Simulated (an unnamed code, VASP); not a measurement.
Ni in VASP and in the unnamed code

The input INCAR:

```
ALGO = Normal
EDIFF = 1E-6
ENCUT = 520
GGA = CA
ISIF = 2
ISMEAR = -1
ISPIN = 2
LASPH = True
LCHARG = False
LMAXMIX = 4
LORBIT = 11
LREAL = False
LWAVE = False
MAGMOM = 0.607
NBANDS = 15
NELM = 150
PREC = Accurate
SIGMA = 0.05
```

Contents of KPOINTS:

```
k-points
0
Gamma
  16 16 16
```

The input POSCAR:

```
Ni
1.0
    0.0000000000      1.7124646296      1.7124646296
    1.7124646296      0.0000000000      1.7124646296
    1.7124646296      1.7124646296      0.0000000000
Ni
1
Direct
    0.0000000000      0.0000000000      0.0000000000
```

Input for the unnamed code:

```yaml
crystal:
  lattice:
    - [0.0, 1.7124646296, 1.7124646296]
    - [1.7124646296, 0.0, 1.7124646296]
    - [1.7124646296, 1.7124646296, 0.0]
  atoms:
    - { symbol: Ni, position: [0.0, 0.0, 0.0], spin: 0.607 }
hamiltonian:
  xc: lda
  pseudopotentials:
    kind: paw
    paw:
      Ni: "pseudopotentials/Ni.paw"
basis:
  ecutwfc: 500
  fft_grid_basis: typed
kpoints:
  mp_grid: { grid: [16, 16, 16], shift: [0, 0, 0] }
magnetization:
  spin_polarized: true
scf:
  occupations: { method: fermi_dirac, width: 0.05 }
  lower_state_search: "off"
output:
  stress: true
```

Alike in both runs: task single point; functional LDA; k mesh 16 × 16 × 16; occupations fermi-dirac, width 0.05 eV; collinear spin.

|  | VASP | unnamed code |
| --- | --- | --- |
| version | VASP 6.6.1 | unnamed code |
| potentials or method | VASP PAW LDA potentials, release 64 (Ni), cutoff 520 eV | plane waves (500 eV) with PAW, scalar-relativistic |
| valence electrons in the cell | 10 | 18 |

|  | VASP | unnamed code | unnamed code less VASP |
| --- | --- | --- | --- |
| pressure (GPa) | -0.5 | -0.5 | +0.04 |
| net moment per atom (μB) | 0.57 | 0.58 | +0.007 |
| size of the moment on the site where the two differ most (μB) | 0.57 | 0.60 | +0.032 |

LDA's correlation is that of Perdew and Zunger in VASP and of Perdew and Wang (1992) in the unnamed code. Site moments also hang on the region over which each program counts them. VASP's potentials hold 10 valence electrons a cell and the unnamed code's 18, so a difference there can come from the potentials and not from the codes.

How long it took:

- unnamed code: 2.5 s of wall time on 2 threads of an Arm Neoverse V2, started by `dft run input.yaml --threads 2 --pin off --max-ram 5120MiB --backend cpu --events-out ev --progress --plain --runs-dir out`.

Each run was timed once on a shared host, so it is rough. A time includes anything else that the run computed. The unnamed code was a development build. These times show the scale of the cost.
